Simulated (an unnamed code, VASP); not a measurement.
## Two plane-wave programs on As

```xyz
2
Lattice="1.8516 1.0690 3.4858 -1.8516 1.0690 3.4858 0.0000 -2.1380 3.4858" Properties=species:S:1:pos:R:3 pbc="T T T"
As    0.0000    0.0000    2.3795
As    0.0000    0.0000    8.0779
```

Change from the starting cell: strain -0.015 along x and y, +0.000 along z, atoms carried along.

Alike in both runs: task single point; functional PBEsol; k mesh 18 × 18 × 18; occupations gaussian, width 0.15 eV; no spin polarisation.

```csv
,VASP,unnamed code
version,VASP 6.6.1,unnamed code
potentials or method,"VASP PAW PBE potentials, release 64 (As_d)","scalar-relativistic, plane waves, PAW"
plane-wave cutoff (eV),510,420
valence electrons in the cell,30,30
```

VASP gave:

* gap on the k mesh at the Fermi level (eV): none
* pressure (GPa): 3.1
* traceless stress, the component that is largest in VASP (GPa): -1.60
* rms of the force components (eV/Å): 0.203

Task: What did the unnamed code give for the same quantities?

Result: gap on the k mesh at the Fermi level (eV): none; pressure (GPa): 2.9; traceless stress, the component that is largest in VASP (GPa): -1.59; rms of the force components (eV/Å): 0.199.

VASP's potentials were made for PBE, not for PBEsol. Atom by atom the forces differ by 0.004 eV/Å (rms over components). A gap of «none» marks a metal or a gap that the smearing closes.

Run times:

- unnamed code: 18 s of wall time on 1 thread of an Arm Neoverse V2, started by `dft run input.yaml --threads 1 --pin off --max-ram 2560MiB --backend cpu --events-out ev --progress --plain --runs-dir out`.

Each run was timed once on a host shared with other jobs, which can slow it. A run may also have computed things that aren't shown. The unnamed code was a development build.
